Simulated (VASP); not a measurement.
# ZrGeSe in VASP: a series of runs

Runs on ZrGeSe. Level: PBE. Tasks: single point, molecular dynamics.

Everything below comes from runs of VASP 6.6.1. Logs are shortened: lines on timing, memory, paths and dates and some standing lists are left out, and cuts for length are marked.

**1. The cell of the first run**

The cell holds a disordered packing, 6 atoms: a = 4.839 Å, b = 4.872 Å, c = 5.221 Å, α = 90.37°, β = 85.75°, γ = 79.17°.

**2. Single point, PBE**

Contents of INCAR:

```
SYSTEM = ZrGeSe
PREC = Accurate
ENCUT = 520
EDIFF = 1E-7
ISMEAR = -1
SIGMA = 0.1
LREAL = .False.
LASPH = .True.
NELM = 100
ALGO = Normal
ISIF = 2
LWAVE = .False.
LCHARG = .False.
GGA = PE
NBANDS = 41
```

Contents of KPOINTS:

```
Automatic mesh
0
Gamma
  3 3 3
  0 0 0
```

Contents of POSCAR:

```
ZrGeSe
1.0
    4.7698270000      0.2850310000      0.7608270000
    0.6698890000      4.8219160000     -0.1861270000
   -0.4504490000      0.2288410000      5.1963180000
Ge Zr Se
2 2 2
Direct
    0.4187691810      0.5841730484      0.9535766436
    0.0648507557      0.3678819443      0.2118662785
    0.5438947558      0.6891348165      0.4416076500
    0.7919140358      0.1137291298      0.7657178567
    0.0568579145      0.5587251454      0.6703694421
    0.0175337681      0.8725903195      0.2128469532
```

Potentials or basis: VASP PAW PBE potentials, release 64 (Ge_d, Zr_sv, Se).

Started as:

```
cat potpaw_PBE.64/Ge_d/POTCAR potpaw_PBE.64/Zr_sv/POTCAR potpaw_PBE.64/Se/POTCAR > POTCAR
mpirun -np 1 vasp_std > vasp.out
```

OUTCAR:

```text
SYSTEM = ZrGeSe
   PREC = Accurate
   ENCUT = 520
   EDIFF = 1E-7
   ISMEAR = -1
   LREAL = .False.
   LASPH = .True.
   NELM = 100
   ISIF = 2
   GGA = PE

 ion  position               nearest neighbor table
   1  0.419  0.584  0.954-   5 2.39   6 2.48   2 2.49   3 2.73   4 2.76   3 2.77
   2  0.065  0.368  0.212-   6 2.43   6 2.47   1 2.49   5 2.56   3 2.88   4 3.12   3 3.32
   3  0.544  0.689  0.442-   1 2.73   5 2.75   1 2.77   5 2.80   6 2.80   2 2.88   6 2.88   4 3.13
                             2 3.32   4 3.36
   4  0.792  0.114  0.766-   5 2.75   1 2.76   5 2.79   6 2.82   2 3.12   3 3.13   6 3.15   3 3.36

   5  0.057  0.559  0.670-   1 2.39   2 2.56   3 2.75   4 2.75   4 2.79   3 2.80
   6  0.018  0.873  0.213-   2 2.43   2 2.47   1 2.48   3 2.80   4 2.82   3 2.88   4 3.15

  LATTYP: Found a triclinic cell.
 ALAT       =     6.1878541503
 B/A-ratio  =     0.7873137865
 C/A-ratio  =     0.8437210894
 COS(alpha) =     0.0065058257
 COS(beta)  =     0.0630116783
 COS(gamma) =     0.6404267343

  Lattice vectors:

 A1 = (  -4.0999380000,   4.5368850000,  -0.9469540000)
 A2 = (   0.6698890000,   4.8219160000,  -0.1861270000)
 A3 = (   0.4504490000,  -0.2288410000,  -5.1963180000)

Analysis of symmetry for initial positions (statically):
=====================================================================
 Subroutine PRICEL returns:
 Original cell was already a primitive cell.

 Routine SETGRP: Setting up the symmetry group for a
 triclinic supercell.

 Subroutine GETGRP returns: Found  1 space group operations
 (whereof  1 operations were pure point group operations)
 out of a pool of  2 trial point group operations.

The static configuration has the point symmetry C_1 .

Analysis of symmetry for dynamics (positions and initial velocities):
=====================================================================
 Subroutine PRICEL returns:
 Original cell was already a primitive cell.

 Routine SETGRP: Setting up the symmetry group for a
 triclinic supercell.

 Subroutine GETGRP returns: Found  1 space group operations
 (whereof  1 operations were pure point group operations)
 out of a pool of  2 trial point group operations.

The dynamic configuration has the point symmetry C_1 .

 Subroutine INISYM returns: Found  1 space group operations
 (whereof  1 operations are pure point group operations),
 and found     1 'primitive' translations
[... 90 lines left out ...]
   ENCUT  =  520.0 eV  38.22 Ry    6.18 a.u.   9.00  9.06  9.71*2*pi/ulx,y,z
   NELM   =    100;   NELMIN=  2; NELMDL= -5     # of ELM steps
   EDIFF  = 0.1E-06   stopping-criterion for ELM
   LREAL  =      F    real-space projection
   EDIFFG = 0.1E-05   stopping-criterion for IOM
   NSW    =      0    number of steps for IOM
   IBRION =     -1    ionic relax: 0-MD 1-quasi-New 2-CG
   NFREE  =      0    steps in history (QN), initial steepest desc. (CG)
   ISIF   =      2    stress and relaxation
   ISYM   =      2    0-nonsym 1-usesym 2-fastsym
   POTIM  = 0.5000    time-step for ionic-motion
   TEBEG  =    0.0;   TEEND  =   0.0 temperature during run
   PSTRESS=    0.0 pullay stress
   NELECT =      64.0000    total number of electrons
   NUPDOWN=      -1.0000    fix difference up-down
   EMIN   =  10.00;   EMAX   =-10.00  energy-range for DOS
   EFERMI =   0.00;   METHOD = LEGACY
   ISMEAR =    -1;   SIGMA  =   0.10  broadening in eV -4-tet -1-fermi 0-gaus
   EFERMI_NEDOS =   21; number of points for ismear=-14 and -15
   IALGO  =     38    algorithm
   IMIX   =      4    mixing-type and parameters
     AMIX     =   0.40;   BMIX     =  1.00
     AMIX_MAG =   1.60;   BMIX_MAG =  1.00
  volume/ion in A,a.u.               =      20.09       135.55
  Fermi-wavevector in a.u.,A,eV,Ry     =   1.325718  2.505243 23.912612  1.757527
  Thomas-Fermi vector in A             =   2.455158
   LORBIT       =      0    0 simple, 1 ext, 2 COOP (PROOUT), +10 PAW based schemes
   GGA     = PE    functional components
   LHFCALC =     F    Hartree Fock is set to
   AEXX    =    0.0000 exact exchange contribution
   IVDW    =     0    specifies the selected vdW correction
   LEPSILON=     F    determine dielectric tensor
   LRPA    =     F    only Hartree local field effects (RPA)
 non-spin polarized calculation
  energy-cutoff  :      520.00
  volume of cell :      120.52
 maximum number of plane-waves:      3259
   NGX = 17   NGY = 19   NGZ = 19

 number of electron      64.0000011 magnetization

 Free energy of the ion-electron system (eV)
  ---------------------------------------------------
  ext. energy  EPLUGINS =         0.00000000
  ---------------------------------------------------
  free energy    TOTEN  =       -32.22126809 eV

  energy without entropy =      -32.06919518  energy(sigma->0) =      -32.14523164

 E-fermi :   8.1356     XC(G=0): -10.9339

 val. band max:        8.1347817147   @ k =   0.3333   0.3333   0.3333
 cond. band min:       8.1734714219   @ k =   0.3333  -0.3333   0.3333
 fundamental gap:      0.0386897072
 Fermi energy:         8.1356102913

 k-point     1 :       0.0000    0.0000    0.0000
  band No.  band energies     occupation
      1     -41.3858      2.00000
      2     -41.0503      2.00000
      3     -19.5319      2.00000
      4     -19.4625      2.00000
      5     -19.4357      2.00000
      6     -19.2754      2.00000
[... 605 lines left out ...]
     40      11.2255      0.00000
     41      11.8062      0.00000

------------------------ aborting loop because EDIFF is reached ----------------------------------------

  FORCE on cell =-STRESS in cart. coord.  units (eV):
  Direction    XX          YY          ZZ          XY          YZ          ZX
  --------------------------------------------------------------------------------------
  -------------------------------------------------------------------------------------
  Total        7.2200699     12.5053181     12.5110099     -0.2927955      0.4802969      0.6144514
  in kB       95.9844035    166.2470755    166.3227425     -3.8924562      6.3851204      8.1685841
  external PRESSURE =     142.8514072 kB  Pullay stress =       0.0000000 kB

 VOLUME and BASIS-vectors are now :
 -----------------------------------------------------------------------------
  energy-cutoff  :      520.00
  volume of cell :      120.52
      direct lattice vectors                 reciprocal lattice vectors
     4.769827000  0.285031000  0.760827000     0.208257997 -0.028187659  0.019294450
     0.669889000  4.821916000 -0.186127000    -0.010844896  0.208502353 -0.010122352
    -0.450449000  0.228841000  5.196318000    -0.030880873  0.011595489  0.189256358

 POSITION                                       TOTAL-FORCE (eV/Angst)
 -----------------------------------------------------------------------------------
      1.95925      3.15441      5.16497         3.737822      0.029960      0.097078
      0.46033      1.84086      1.08179        -0.666183     -1.720150     -0.291117
      2.85701      3.57904      2.58028        -0.240880      0.156957     -0.299879
      3.50856      0.94934      4.56026         0.273398     -0.547819      0.080801
      0.34352      2.86374      3.42272        -1.332498     -0.787117      0.251461
      0.57229      4.26126      0.95695        -1.771659      2.868168      0.161657
 -----------------------------------------------------------------------------------
    total drift:                                0.000202      0.000110     -0.000803

  FREE ENERGIE OF THE ION-ELECTRON SYSTEM (eV)
  ---------------------------------------------------
  free  energy   TOTEN  =       -32.2212680906 eV

  energy  without entropy=      -32.0691951815  energy(sigma->0) =      -32.14523164
```

OSZICAR:

```text
N       E                     dE             d eps       ncg     rms          rms(c)
DAV:   1     0.779140509159E+03    0.77914E+03   -0.30097E+04  1423   0.311E+03
DAV:   2     0.105323702125E+03   -0.67382E+03   -0.64411E+03  1172   0.892E+02
DAV:   3    -0.215450710724E+02   -0.12687E+03   -0.12170E+03  1487   0.213E+02
DAV:   4    -0.330779268910E+02   -0.11533E+02   -0.11276E+02  1639   0.664E+01
DAV:   5    -0.338048904690E+02   -0.72696E+00   -0.72516E+00  1784   0.136E+01    0.176E+01
DAV:   6    -0.323638851581E+02    0.14410E+01   -0.57920E+00  1896   0.245E+01    0.772E+00
DAV:   7    -0.322801395519E+02    0.83746E-01   -0.13009E+00  1528   0.640E+00    0.434E+00
DAV:   8    -0.322444469127E+02    0.35693E-01   -0.35514E-01  1608   0.361E+00    0.184E+00
DAV:   9    -0.322208687540E+02    0.23578E-01   -0.80955E-02  1720   0.164E+00    0.582E-01
DAV:  10    -0.322212607404E+02   -0.39199E-03   -0.98422E-03  1696   0.690E-01    0.182E-01
DAV:  11    -0.322212505707E+02    0.10170E-04   -0.15156E-03  1584   0.320E-01    0.573E-02
DAV:  12    -0.322212638944E+02   -0.13324E-04   -0.98054E-05  1744   0.780E-02    0.224E-02
DAV:  13    -0.322212677944E+02   -0.39000E-05   -0.15838E-05  1616   0.351E-02    0.566E-03
DAV:  14    -0.322212680833E+02   -0.28888E-06   -0.15002E-06  1648   0.923E-03    0.222E-03
DAV:  15    -0.322212680906E+02   -0.73378E-08   -0.25019E-07  1120   0.445E-03
   1 F= -.32221268E+02 E0= -.32145232E+02  d E =-.152073E+00
```

stdout:

```text
POSCAR found type information on POSCAR GeZrSe
 POSCAR found :  3 types and       6 ions
 scaLAPACK will be used
 LDA part: xc-table for (Slater+PW92), standard interpolation
 POSCAR, INCAR and KPOINTS ok, starting setup
 FFT: planning ... GRIDC
 FFT: planning ... GRID_SOFT
 FFT: planning ... GRID
 WAVECAR not read
 entering main loop
```

It took 46 s on 1 thread of Intel Xeon 6975P-C (Granite Rapids), shared host; peak memory 0.24 GiB.

What came out:

```
Free energy            : -32.2213 eV
Pressure               : 14.3 GPa
Largest force          : 3.739 eV/Å
Band gap on the k mesh : zero (bands 32 and 33 overlap by 0.12 eV)
```

Forces in eV/Å, atoms in the order of the input:
```
Ge   3.738  0.030  0.097
Ge  -0.666 -1.720 -0.291
Zr  -0.241  0.157 -0.300
Zr   0.273 -0.548  0.081
Se  -1.332 -0.787  0.251
Se  -1.772  2.868  0.162
```

Stress tensor (GPa, compression positive):
```
 9.60 -0.39  0.82
-0.39 16.62  0.64
 0.82  0.64 16.63
```

Levels at points of the mesh, in eV from the Fermi level:
| k point | band 30 | band 31 | band 32 | band 33 | band 34 | band 35 |
| --- | --- | --- | --- | --- | --- | --- |
| (0.00, 0.00, 0.00) | -1.16 | -0.60 | -0.27 | 0.08 | 0.14 | 0.95 |

Caveat: the k points lie up to 0.44 Å⁻¹ apart.

(Continued in part 2 of 2.)

The gap in the log of VASP goes by the Fermi energy; the results here count the filled bands.